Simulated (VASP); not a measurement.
The system is MoSeS, a slab with vacuum.

```
Mo S Se
1.0
     3.25012    0.00000    0.00000
    -1.62506    2.81469    0.00000
     0.00000    0.00000   30.77512
Mo S Se
1 1 1
Direct
  0.33333 0.66667 0.29426
  0.66667 0.33333 0.34363
  0.66667 0.33333 0.23944
```

Base run:

```yaml
Program: VASP 6.6.1
Functional: PBE
Potentials_or_basis: VASP PAW PBE potentials, release 64 (Mo_sv, S, Se)
Cutoff: 400 eV
k_mesh: 12 × 12 × 1
Occupations: gaussian, width 0.01 eV
Spin: no spin polarisation
```

Its results: band gap on the k mesh 1.51 eV (least direct gap 1.55 eV); largest force 0.316 eV/Å.

Q: The run is repeated on the same cell with these changes: functional from PBE to r2SCAN; cutoff from 400 eV to 440 eV; further incar settings from ALGO = Normal; EDIFF = 1e-06; NBANDS = 20; NELMDL = -8 to ALGO = Normal; EDIFF = 1e-06; NBANDS = 20. What comes out?

A: Band gap on the k mesh 1.58 eV (least direct gap 1.65 eV); largest force 0.039 eV/Å.

Caveats: the PAW data sets were made with another functional, which shifts forces and pressure a little (at least some runs).

A k mesh can miss the band edges.

Wall-clock times with 3 atoms in the input: PBE single point, 4.9 min; r2SCAN single point, 16 min. They ran on one MPI rank of Intel Xeon 8259CL. Launch command: `mpirun -np 1 vasp_std > vasp.out`. This isn't a like-for-like benchmark. The hosts were shared with other jobs.
